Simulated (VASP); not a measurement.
A run of VASP 6.6.1:

Contents of INCAR:

```
PREC = Accurate
ENCUT = 500
EDIFF = 1E-6
ISMEAR = 0
SIGMA = 0.2
LREAL = False
LASPH = True
NELM = 120
ALGO = Normal
ISIF = 2
LWAVE = False
LCHARG = False
GGA = PE
NBANDS = 24
GGA_COMPAT = False
```

Contents of KPOINTS:

```
regular mesh
0
Gamma
  5 5 2
```

The input POSCAR:

```
B3As4
1.0
    5.3850091458      0.0000000000      0.0000000000
   -2.6925045729      4.6635547199      0.0000000000
    0.0000000000      0.0000000000      6.7699683205
B As
3 4
Direct
    0.0000000000      0.0000000000      0.7673894002
    0.0000000000      0.0000000000      0.2326105998
    0.0000000000      0.0000000000      0.0000000000
    0.5000000000      0.0000000000      0.0000000000
    0.0000000000      0.5000000000      0.0000000000
    0.5000000000      0.5000000000      0.0000000000
    0.0000000000      0.0000000000      0.5000000000
```

Potentials or basis: VASP PAW PBE potentials, release 64 (B, As).

Run with:

```console
$ cat potpaw_PBE.64/B/POTCAR potpaw_PBE.64/As/POTCAR > POTCAR
$ mpirun -np 1 vasp_std > vasp.out
```

Hardware: 1 thread of Intel Xeon 8481C, on a shared host.

**Question.** How long does it take, and how much memory?

**Answer.** Wall time 48 s on 1 thread of Intel Xeon 8481C (shared host), peak memory 0.27 GiB. Counts: scf iterations 14, k points 10.
